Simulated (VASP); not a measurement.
A run of VASP 6.6.1 is set up as follows.

Contents of INCAR:

```
SYSTEM = Be5Se2S3
PREC = Accurate ; ENCUT = 520
EDIFF = 1E-7 ; ISMEAR = 1
SIGMA = 0.05 ; LREAL = Auto
LASPH = .True. ; NELM = 60
ALGO = Normal ; ISIF = 2
LWAVE = .False. ; LCHARG = .False.
GGA = RE ; NBANDS = 56
```

File KPOINTS:

```
Automatic mesh
0
Gamma
  4 4 1
  0 0 0
```

POSCAR

```
Be5Se2S3
1.0
    2.5644110000      2.5644110000      0.0000000000
   -2.5644110000      2.5644110000      0.0000000000
    0.0000000000      0.0000000000     24.1172790000
Be S Se
10 6 4
Direct
    0.0117140000      0.0014350000      0.0022210000
    0.9956440000      0.9687740000      0.1889690000
    0.9417320000      0.9976490000      0.3791140000
    0.9739260000      0.0107410000      0.5783580000
    0.9982710000      0.0013130000      0.7831660000
    0.5083380000      0.5198420000      0.0967870000
    0.4881290000      0.4695720000      0.2910500000
    0.5128720000      0.4905970000      0.4828380000
    0.5050920000      0.4958710000      0.6837680000
    0.4812320000      0.5174120000      0.8975860000
    0.4968140000      0.9881160000      0.0438970000
    0.4665170000      0.9960250000      0.2397250000
    0.5092550000      0.0140810000      0.4325690000
    0.9697880000      0.5128100000      0.1465360000
    0.9805680000      0.4995340000      0.3374360000
    0.9725710000      0.4515330000      0.5314400000
    0.4959040000      0.0300130000      0.6259950000
    0.5163880000      0.9861890000      0.8395840000
    0.0104850000      0.4919140000      0.7314120000
    0.9814870000      0.4736300000      0.9422870000
```

Potentials or basis: VASP PAW PBE potentials, release 64 (Be, S, Se).

The run is started by

```sh
$ cat potpaw_PBE.64/Be/POTCAR potpaw_PBE.64/S/POTCAR potpaw_PBE.64/Se/POTCAR > POTCAR
$ mpirun -np 1 vasp_std > vasp.out
```

(1) Predict the band gap on the k mesh.

(2) What does it give for the largest force?

Results:

(1) 1.75 eV.

(2) 2.358 eV/Å.

Caveat: the k points lie up to 0.43 Å⁻¹ apart; the PAW data sets were made with another functional, which shifts forces and pressure a little.

The revPBE single point behind this (20 atoms in its input) took 14 min of wall time on one MPI rank of Intel Xeon 8259CL. The host was shared with other jobs, which can slow a run.
